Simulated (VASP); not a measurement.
# LiNb3P (P4/mmm) in VASP: relaxation of cell and atoms with PBE

Aim: the relaxation of cell and atoms of LiNb3P with PBE.

Everything below comes from runs of VASP 6.6.1. Logs are shortened: lines on timing, memory, paths and dates and some standing lists are left out, and cuts for length are marked.

**1. The cell of the first run**

Symmetry: P4/mmm, No. 123, tetragonal system. Conventional cell: a = 3.330 Å, b = 3.330 Å, c = 7.768 Å, α = 90.00°, β = 90.00°, γ = 90.00°. Within 3.1 Å of Li (site symmetry 4/mmm) lie 4 Nb at 2.35 Å. Within 3.1 Å of Nb (site symmetry 4/mmm) lie 4 Li at 2.35 Å and 2 Nb at 2.55 Å. Within 3.5 Å of Nb (site symmetry 4mm) lie 6 Nb at 2.55 to 3.33 Å and 4 P at 2.71 Å and 4 Li at 3.47 Å. P (site symmetry 4/mmm) has 8 Nb at 2.71 Å and 4 P at 3.33 Å within 3.6 Å.

The cell was generated, and may not be a known phase.

**2. Relaxation of cell and atoms, PBE**

Contents of INCAR:

```
SYSTEM = LiNb3P
ALGO = Normal
EDIFF = 1E-6
EDIFFG = -0.01
ENCUT = 600
GGA = PE
IBRION = 2
ISIF = 3
ISMEAR = 0
LASPH = .TRUE.
LCHARG = .FALSE.
LREAL = .FALSE.
LWAVE = .FALSE.
NELM = 80
NSW = 100
PREC = Accurate
SIGMA = 0.1
```

Contents of KPOINTS:

```
k-points
0
G
  12 12 6
  0 0 0
```

Contents of POSCAR:

```
LiNb3P
1.0
    3.3296297174      0.0000000000      0.0000000000
    0.0000000000      3.3296297174      0.0000000000
    0.0000000000      0.0000000000      7.7682878014
Li Nb P
1 3 1
Direct
    0.0000000000      0.0000000000      0.0000000000
    0.5000000000      0.5000000000      0.0000000000
    0.5000000000      0.5000000000      0.3280045197
    0.5000000000      0.5000000000      0.6719954803
    0.0000000000      0.0000000000      0.5000000000
```

Potentials or basis: VASP PAW PBE potentials, release 64 (Li_sv, Nb_sv, P).

The run is started by

```bash
cat potpaw_PBE.64/Li_sv/POTCAR potpaw_PBE.64/Nb_sv/POTCAR potpaw_PBE.64/P/POTCAR > POTCAR
mpirun -np 1 vasp_std > vasp.out
```

OUTCAR:

```text
SYSTEM = LiNb3P
   EDIFF = 1E-6
   EDIFFG = -0.01
   ENCUT = 600
   GGA = PE
   IBRION = 2
   ISIF = 3
   ISMEAR = 0
   LASPH = .TRUE.
   LREAL = .FALSE.
   NELM = 80
   NSW = 100
   PREC = Accurate

 ion  position               nearest neighbor table
   1  0.000  0.000  0.000-   2 2.35   2 2.35   2 2.35   2 2.35
   2  0.500  0.500  0.000-   1 2.35   1 2.35   1 2.35   1 2.35   4 2.55   3 2.55
   3  0.500  0.500  0.328-   2 2.55   4 2.67   5 2.71   5 2.71   5 2.71   5 2.71
   4  0.500  0.500  0.672-   2 2.55   3 2.67   5 2.71   5 2.71   5 2.71   5 2.71
   5  0.000  0.000  0.500-   3 2.71   4 2.71   3 2.71   4 2.71   3 2.71   4 2.71   3 2.71   4 2.71

  LATTYP: Found a simple tetragonal cell.
 ALAT       =     3.3296297174
 C/A-ratio  =     2.3330785885

  Lattice vectors:

 A1 = (   3.3296297174,   0.0000000000,   0.0000000000)
 A2 = (   0.0000000000,   3.3296297174,   0.0000000000)
 A3 = (   0.0000000000,   0.0000000000,   7.7682878014)

Analysis of symmetry for initial positions (statically):
=====================================================================
 Subroutine PRICEL returns:
 Original cell was already a primitive cell.

 Routine SETGRP: Setting up the symmetry group for a
 simple tetragonal supercell.

 Subroutine GETGRP returns: Found 16 space group operations
 (whereof 16 operations were pure point group operations)
 out of a pool of 16 trial point group operations.

The static configuration has the point symmetry D_4h.

Analysis of symmetry for dynamics (positions and initial velocities):
=====================================================================
 Subroutine PRICEL returns:
 Original cell was already a primitive cell.

 Routine SETGRP: Setting up the symmetry group for a
 simple tetragonal supercell.

 Subroutine GETGRP returns: Found 16 space group operations
 (whereof 16 operations were pure point group operations)
 out of a pool of 16 trial point group operations.

The dynamic configuration has the point symmetry D_4h.

 Subroutine INISYM returns: Found 16 space group operations
 (whereof 16 operations are pure point group operations),
 and found     1 'primitive' translations

----------------------------------------------------------------------------------------

                                     Primitive cell

  volume of cell :      86.1226

  direct lattice vectors                    reciprocal lattice vectors
     3.329629717  0.000000000  0.000000000     0.300333696  0.000000000  0.000000000
     0.000000000  3.329629717  0.000000000     0.000000000  0.300333696  0.000000000
     0.000000000  0.000000000  7.768287801     0.000000000  0.000000000  0.128728495

  length of vectors
     3.329629717  3.329629717  7.768287801     0.300333696  0.300333696  0.128728495

  position of ions in fractional coordinates (direct lattice)
     0.000000000  0.000000000  0.000000000
     0.500000000  0.500000000  0.000000000
     0.500000000  0.500000000  0.328004520
     0.500000000  0.500000000  0.671995480
     0.000000000  0.000000000  0.500000000

  ion indices of the primitive-cell ions
   primitive index   ion index
                 1           1
                 2           2
                 3           3
                 4           4
                 5           5

----------------------------------------------------------------------------------------

 KPOINTS: k-points

Automatic generation of k-mesh.
 Grid dimensions read from file:
 generate k-points for:   12   12    6

 Generating k-lattice:

  Cartesian coordinates                     Fractional coordinates (reciprocal lattice)
     0.025027808  0.000000000  0.000000000     0.083333333  0.000000000  0.000000000
     0.000000000  0.025027808  0.000000000     0.000000000  0.083333333  0.000000000
     0.000000000  0.000000000  0.021454749     0.000000000  0.000000000  0.166666667

  Length of vectors
     0.025027808  0.025027808  0.021454749

  Shift w.r.t. Gamma in fractional coordinates (k-lattice)
     0.000000000  0.000000000  0.000000000

 Subroutine IBZKPT returns following result:
 ===========================================

 Found    112 irreducible k-points:

 Following reciprocal coordinates:
            Coordinates               Weight
  0.000000  0.000000  0.000000      1.000000
  0.083333  0.000000  0.000000      4.000000
  0.166667  0.000000  0.000000      4.000000
  0.250000  0.000000  0.000000      4.000000
  0.333333  0.000000  0.000000      4.000000
  0.416667  0.000000  0.000000      4.000000
[... 16 lines left out ...]
  0.333333  0.333333  0.000000      4.000000
  0.416667  0.333333  0.000000      8.000000
 [... further k-points ...]
   k-points           NKPTS =    112   k-points in BZ     NKDIM =    112   number of bands    NBANDS=     28
   number of dos      NEDOS =    301   number of ions     NIONS =      5
   total plane-waves  NPLWV =  50176
   dimension x,y,z NGX =    28 NGY =   28 NGZ =   64
   dimension x,y,z NGXF=    56 NGYF=   56 NGZF=  128
   ions per type =               1   3   1
   NGX,Y,Z   is equivalent  to a cutoff of  13.98, 13.98, 13.70 a.u.
   NGXF,Y,Z  is equivalent  to a cutoff of  27.96, 27.96, 27.39 a.u.
 SYSTEM =  LiNb3P
   PREC   = accura    normal or accurate (medium, high low for compatibility)
   ISTART =      0    job   : 0-new  1-cont  2-samecut
   ICHARG =      2    charge: 1-file 2-atom 10-const
   ISPIN  =      1    spin polarized calculation?
   LNONCOLLINEAR =      F non collinear calculations
   LSORBIT =      F    spin-orbit coupling
   LASPH  =      T    aspherical Exc in radial PAW
   ENCUT  =  600.0 eV  44.10 Ry    6.64 a.u.   6.65  6.65 15.52*2*pi/ulx,y,z
   NELM   =     80;   NELMIN=  2; NELMDL= -5     # of ELM steps
   EDIFF  = 0.1E-05   stopping-criterion for ELM
   LREAL  =      F    real-space projection
   EDIFFG = -.1E-01   stopping-criterion for IOM
   NSW    =    100    number of steps for IOM
   IBRION =      2    ionic relax: 0-MD 1-quasi-New 2-CG
   NFREE  =      1    steps in history (QN), initial steepest desc. (CG)
   ISIF   =      3    stress and relaxation
   ISYM   =      2    0-nonsym 1-usesym 2-fastsym
   POTIM  = 0.5000    time-step for ionic-motion
   TEBEG  =    0.0;   TEEND  =   0.0 temperature during run
   PSTRESS=    0.0 pullay stress
   NELECT =      47.0000    total number of electrons
   NUPDOWN=      -1.0000    fix difference up-down
   EMIN   =  10.00;   EMAX   =-10.00  energy-range for DOS
   EFERMI =   0.00;   METHOD = LEGACY
   ISMEAR =     0;   SIGMA  =   0.10  broadening in eV -4-tet -1-fermi 0-gaus
   EFERMI_NEDOS =   21; number of points for ismear=-14 and -15
   IALGO  =     38    algorithm
   IMIX   =      4    mixing-type and parameters
     AMIX     =   0.40;   BMIX     =  1.00
     AMIX_MAG =   1.60;   BMIX_MAG =  1.00
  volume/ion in A,a.u.               =      17.22       116.24
  Fermi-wavevector in a.u.,A,eV,Ry     =   1.337832  2.528137 24.351648  1.789796
  Thomas-Fermi vector in A             =   2.466350
   LORBIT       =      0    0 simple, 1 ext, 2 COOP (PROOUT), +10 PAW based schemes
   GGA     = PE    functional components
   LHFCALC =     F    Hartree Fock is set to
   AEXX    =    0.0000 exact exchange contribution
   IVDW    =     0    specifies the selected vdW correction
   LEPSILON=     F    determine dielectric tensor
   LRPA    =     F    only Hartree local field effects (RPA)
 conjugate gradient relaxation of ions
 non-spin polarized calculation
 Gauss-broadening in eV      SIGMA  =   0.10
  energy-cutoff  :      600.00
  volume of cell :       86.12
 maximum number of plane-waves:      2903
 NGX is ok and might be reduce to    28

--------------------------------------- Ionic step        1  -------------------------------------------

 number of electron      46.9999992 magnetization

 Free energy of the ion-electron system (eV)
  ---------------------------------------------------
  ext. energy  EPLUGINS =         0.00000000
  ---------------------------------------------------
  free energy    TOTEN  =       -35.21385915 eV

  energy without entropy =      -35.18934786  energy(sigma->0) =      -35.20160351

------------------------ aborting loop because EDIFF is reached ----------------------------------------

  FORCE on cell =-STRESS in cart. coord.  units (eV):
  Direction    XX          YY          ZZ          XY          YZ          ZX
  --------------------------------------------------------------------------------------
  -------------------------------------------------------------------------------------
  Total       -0.3879036     -0.3879036     -1.0057456      0.0000000      0.0000000      0.0000000
  in kB       -7.2163429     -7.2163429    -18.7103342      0.0000000      0.0000000      0.0000000
  external PRESSURE =     -11.0476734 kB  Pullay stress =       0.0000000 kB
[... 219 lines left out ...]
  energy  without entropy=      -35.2012544107  energy(sigma->0) =      -35.21349082

--------------------------------------- Ionic step        7  -------------------------------------------

 number of electron      46.9999992 magnetization

 Free energy of the ion-electron system (eV)
  ---------------------------------------------------
  ext. energy  EPLUGINS =         0.00000000
  ---------------------------------------------------
  free energy    TOTEN  =       -35.22584758 eV

  energy without entropy =      -35.20115768  energy(sigma->0) =      -35.21350263

 E-fermi :   8.9978     XC(G=0): -11.3630

 val. band max:        8.9917309216   @ k =   0.3333   0.1667   0.1667
 cond. band min:       9.0010082949   @ k =   0.0000   0.0000   0.0000
 fundamental gap:      0.0092773733
 Fermi energy:         8.9977686558

 k-point     1 :       0.0000    0.0000    0.0000
  band No.  band energies     occupation
      1     -46.0659      2.00000
      2     -45.9395      2.00000
      3     -45.2380      2.00000
      4     -36.2970      2.00000
      5     -22.5831      2.00000
      6     -22.4862      2.00000
[... 733 lines left out ...]
     27      11.2648      0.00000
     28      11.7362      0.00000

 [... further k-points ...]

------------------------ aborting loop because EDIFF is reached ----------------------------------------

  FORCE on cell =-STRESS in cart. coord.  units (eV):
  Direction    XX          YY          ZZ          XY          YZ          ZX
  --------------------------------------------------------------------------------------
  -------------------------------------------------------------------------------------
  Total        0.0445177      0.0445177     -0.0131956      0.0000000      0.0000000      0.0000000
  in kB        0.8380082      0.8380082     -0.2483958      0.0000000      0.0000000      0.0000000
  external PRESSURE =       0.4758735 kB  Pullay stress =       0.0000000 kB
[... 20 lines left out ...]
  FREE ENERGIE OF THE ION-ELECTRON SYSTEM (eV)
  ---------------------------------------------------
  free  energy   TOTEN  =       -35.2258475762 eV

  energy  without entropy=      -35.2011576848  energy(sigma->0) =      -35.21350263

 reached required accuracy - stopping structural energy minimisation
```

Run time: 11 min. Hardware: 1 thread of Intel Xeon 6975P-C (Granite Rapids), shared host; peak memory 0.43 GiB.

Results:

| Item | Value |
| --- | --- |
| Free energy | -35.2258 eV |
| Relaxed volume | 17.02 Å³/atom |
| Relaxed cell | a = 3.328 Å, b = 3.328 Å, c = 7.683 Å, α = 90.00°, β = 90.00°, γ = 90.00° |
| Space group after relaxing (to 0.1 Å) | P4/mmm (No. 123) |
| Energy gained by relaxing | 2.4 meV/atom |
| Ionic steps | 7 |
| Pressure after relaxing | 0.0 GPa |
| Band gap on the k mesh | zero (an odd number of electrons rules out a gap without spin polarisation) |

Stress tensor (GPa, compression positive):
```
 0.08  0.00  0.00
 0.00  0.08  0.00
 0.00  0.00 -0.02
```

The path:
| step | energy change (eV) | largest force (eV/Å) | pressure (GPa) | volume (Å³) |
| --- | --- | --- | --- | --- |
| 1 | 0.0000 | 0.2368 | -1.10 | 86.12 |
| 2 | -0.0075 | 0.2005 | 0.86 | 84.65 |
| 3 | -0.0077 | 0.2058 | 0.56 | 84.87 |
| 4 | -0.0116 | 0.0409 | 0.13 | 85.05 |
| 5 | -0.0119 | 0.0142 | -0.01 | 85.11 |
| 6 | -0.0119 | 0.0098 | 0.00 | 85.11 |
| 7 | -0.0120 | 0.0006 | 0.05 | 85.11 |

Final structure:
```xyz
5
Lattice="3.3284 0.0000 0.0000 0.0000 3.3284 0.0000 0.0000 0.0000 7.6831" Properties=species:S:1:pos:R:3 pbc="T T T"
Li    0.0000    0.0000    0.0000
Nb    1.6642    1.6642    0.0000
Nb    1.6642    1.6642    2.4921
Nb    1.6642    1.6642    5.1910
P     0.0000    3.3284    3.8415
```

Caveat: the cutoff is under 1.25 times the usual one of these potentials, so pressure, stress and relaxed cells hold a basis-set (Pulay) error.
